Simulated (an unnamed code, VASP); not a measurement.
One calculation of CoO, two programs

```
CELL_PARAMETERS angstrom
0.00000 2.31925 2.31925
2.31925 0.00000 2.31925
2.31925 2.31925 0.00000
ATOMIC_POSITIONS crystal
Co 0.00000 0.00000 0.00000
O 0.25000 0.25000 0.25000
```

Alike in both runs: task single point; functional PBE; k mesh 14 × 14 × 14; occupations gaussian, width 0.02 eV; collinear spin; Hubbard terms Co d U = 3.32 eV.

|  | VASP | unnamed code |
| --- | --- | --- |
| version | VASP 6.6.1 | unnamed code |
| potentials or method | VASP PAW PBE potentials, release 64 (Co_sv, O) | scalar-relativistic, plane waves, PAW |
| plane-wave cutoff (eV) | 700 | 420 |
| valence electrons in the cell | 23 | 23 |

|  | VASP | unnamed code | unnamed code less VASP |
| --- | --- | --- | --- |
| gap on the k mesh at the Fermi level (eV) | 0.41 | 0.43 | +0.021 |
| least direct gap on the mesh (eV) | 0.41 | 0.43 | +0.021 |
| pressure (GPa) | -1.3 | 0.0 | +1.28 |
| net moment per atom (μB) | 1.50 | 1.50 | 0.000 |
| size of the moment on the site where the two differ most (μB) | 2.62 | 2.48 | -0.136 |

Site moments also hang on the region over which each program counts them. The programs project onto different local orbitals, so the same U acts differently, and such runs can settle in different states. The unnamed code's warnings: given moment on shells.

Cost of the runs:

|  | VASP | unnamed code |
| --- | --- | --- |
| wall time | not given | 63 s |
| run on | 1 core | 1 thread |
| processor | Intel Xeon 6975P-C (Granite Rapids) | Intel Xeon at 2.7 GHz |
| launch command | `mpirun -np 1 vasp_std > vasp.out` | `dft run input.yaml --threads 1 --pin off --max-ram 2560MiB --backend cpu --events-out ev --progress --plain --runs-dir out` |

Each time is that of a single run on a host shared with other jobs, which can slow it. A run may also have computed things that aren't shown. The unnamed code was a development build.
